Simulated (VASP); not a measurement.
Runs of VASP 6.6.1 on InGa3N4. The structure is that of space group P-4m2 (No. 115), or close to it. The cells are those of the table. 

```tsv
task	cell	smearing	gap on the mesh (eV)	pressure (GPa)
relaxation of shape and atoms at fixed volume	relaxed from a = 3.155, b = 3.155, c = 9.017 Å, 8 atoms	gaussian 0.02 eV	1.33	26.6
single point	a = 3.327, b = 3.327, c = 9.487 Å, 8 atoms	gaussian 0.02 eV	0.59	-4.3
single point	a = 3.294, b = 3.294, c = 9.398 Å, 8 atoms	gaussian 0.01 eV	(b)	0.0
single point	a = 3.360, b = 3.360, c = 9.576 Å, 8 atoms	gaussian 0.02 eV	0.45	(a)
```

Alike in all rows: level PBE; potentials or basis VASP PAW PBE potentials, release 64 (In_d, Ga_d, N); no spin polarisation; k mesh 8 × 8 × 4; cutoff (eV) 600.

Problem. Fill in the values left out.

Solution. (a) -7.9; (b) 0.74.

Caveats: spin-orbit coupling is left out, which moves the levels of the heavy elements; the cell stands under tension (at least some runs).

A k mesh can miss the band edges, and the runs leave out spin-orbit coupling on Ga, In.

Wall-clock times with 8 atoms in the input: PBE single point (3 runs), 3.1 to 3.4 min each on one MPI rank of Intel Xeon Platinum 8488C (Sapphire Rapids); PBE cell relaxation, 24 min on one MPI rank of Intel Xeon 8259CL. Each time covers all that its run computed. The hosts were shared with other jobs.
